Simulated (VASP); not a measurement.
A run of VASP 6.6.1:

The input INCAR:

```
ALGO     = Normal         # electronic algorithm
EDIFF    = 1E-6           # SCF threshold, eV
ENCUT    = 520            # plane-wave cutoff, eV
GGA      = PS             # functional
ISIF     = 2              # what is computed and relaxed
ISMEAR   = 0              # smearing method
LASPH    = True           # aspherical terms in the spheres
LCHARG   = False          # write CHGCAR
LREAL    = False          # projectors in reciprocal space
LWAVE    = False          # write WAVECAR
NBANDS   = 12             # bands
NELM     = 60             # most SCF steps
PREC     = Accurate       # precision mode
SIGMA    = 0.15           # smearing width, eV
```

File KPOINTS:

```
k-points
0
Gamma
  16 16 16
```

Contents of POSCAR:

```
Y
1.0
    0.0000000000      2.4228750000      2.4850000000
    2.4228750000      0.0000000000      2.4850000000
    2.4228750000      2.4228750000      0.0000000000
Y
1
Direct
    0.0000000000      0.0000000000      0.0000000000
```

Potentials or basis: VASP PAW PBE potentials, release 64 (Y_sv).

The run is started by

```console
$ cat potpaw_PBE.64/Y_sv/POTCAR > POTCAR
$ mpirun -np 1 vasp_std > vasp.out
```

Hardware: 1 thread of Intel Xeon 8259CL, on a shared host.

Problem. How long does it take, and how much memory?

Solution. Wall time 3.5 min on 1 thread of Intel Xeon 8259CL, with other jobs on the host, peak memory 0.28 GiB. Counts: scf iterations 12, k points 349.
